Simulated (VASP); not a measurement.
Here is a VASP 6.6.1 calculation.

INCAR

```
PREC = Accurate
ENCUT = 520
EDIFF = 1E-6
ISMEAR = 0
SIGMA = 0.15
LREAL = False
LASPH = True
NELM = 100
ALGO = Normal
ISIF = 2
LWAVE = False
LCHARG = True
GGA = PS
LELF = True
LVHAR = True
NBANDS = 7
```

The input KPOINTS:

```
Automatic mesh
0
Gamma
  20 20 20
```

POSCAR

```
Mg
1.0
   -1.9862346899      1.9862346899      1.5431057306
    1.9862346899     -1.9862346899      1.5431057306
    1.9862346899      1.9862346899     -1.5431057306
Mg
1
Direct
    0.0000000000      0.0000000000      0.0000000000
```

Potentials or basis: VASP PAW PBE potentials, release 64 (Mg).

Command:

```sh
$ cat potpaw_PBE.64/Mg/POTCAR > POTCAR
$ mpirun -np 1 vasp_std > vasp.out
```

Problem. What does it give for the band gap on the k mesh?

Solution. Zero (bands 1 and 2 overlap by 4.41 eV).

Problem. What does it give for the pressure?

Solution. -1.6 GPa.

Stress tensor (GPa, compression positive):
```
-2.92  0.00  0.00
 0.00 -2.92  0.00
 0.00  0.00  1.15
```

Caveat: the PAW data sets were made with another functional, which shifts forces and pressure a little.

Cost: a run of the PBEsol single point behind this took 50 s on one MPI rank of AMD EPYC 7R13 (Zen 3). The host was shared with other jobs.
